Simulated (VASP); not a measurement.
Wanted: the native input for a VASP 6.6.1 run.

```yaml
Task: single point
Functional: PBEsol
Potentials_or_basis: VASP PAW PBE potentials, release 64 (Ge_d, O, S)
Cutoff: 520 eV
k_mesh: 12 × 12 × 1
Occupations: fermi-dirac, width 0.02 eV
Spin: no spin polarisation
Dipole_correction: yes
Further_INCAR_settings: ALGO = Normal; EDIFF = 1e-06; NBANDS = 20
```

The structure of GeSO lies in POSCAR:

```
GeSO
1.0
    3.1498753087      0.0000000000      0.0000000000
   -1.5749376543      2.7278720361      0.0000000000
    0.0000000000      0.0000000000     28.6526853976
Ge O S
1 1 1
Direct
    0.0000000000      0.0000000000      0.3200078465
    0.3333333333      0.6666666667      0.3521662365
    0.6666666667      0.3333333333      0.2701459692
```

One way to write it, as run:

INCAR

```
SYSTEM = GeSO
PREC     = Accurate       ! precision mode
ENCUT    = 520            ! plane-wave cutoff, eV
EDIFF    = 1E-6           ! SCF threshold, eV
ISMEAR   = -1             ! smearing method
SIGMA    = 0.02           ! smearing width, eV
LREAL    = .FALSE.        ! projectors in reciprocal space
LASPH    = .TRUE.         ! aspherical terms in the spheres
NELM     = 60             ! most SCF steps
ALGO     = Normal         ! electronic algorithm
ISIF     = 2              ! what is computed and relaxed
LWAVE    = .FALSE.        ! write WAVECAR
LCHARG   = .TRUE.         ! write CHGCAR
LDIPOL   = .TRUE.       
IDIPOL   = 3            
DIPOL    = 0.5 0.5 0.314
GGA      = PS             ! functional
LELF     = .TRUE.         ! ELF
LVHAR    = .TRUE.       
LVACPOTAV= .TRUE.       
NBANDS   = 20             ! bands
```

KPOINTS

```
Automatic mesh
0
G
  12 12 1
  0 0 0
```

Potentials or basis: VASP PAW PBE potentials, release 64 (Ge_d, O, S).

Launch:

```console
$ cat potpaw_PBE.64/Ge_d/POTCAR potpaw_PBE.64/O/POTCAR potpaw_PBE.64/S/POTCAR > POTCAR
$ mpirun -np 1 vasp_std > vasp.out
```

It gave:

| Item | Value |
| --- | --- |
| Largest force | 0.039 eV/Å |
| Band gap on the k mesh | 0.52 eV |

Caveat: semilocal functionals underestimate gaps, and a narrow one can read as zero; the PAW data sets were made with another functional, which shifts forces and pressure a little.

Run time: 2.6 min on 1 thread of Intel(R) Xeon(R) Platinum 8259CL CPU @ 2.50GHz (Skylake/Cascade Lake), on a shared host, peak memory 0.38 GiB.
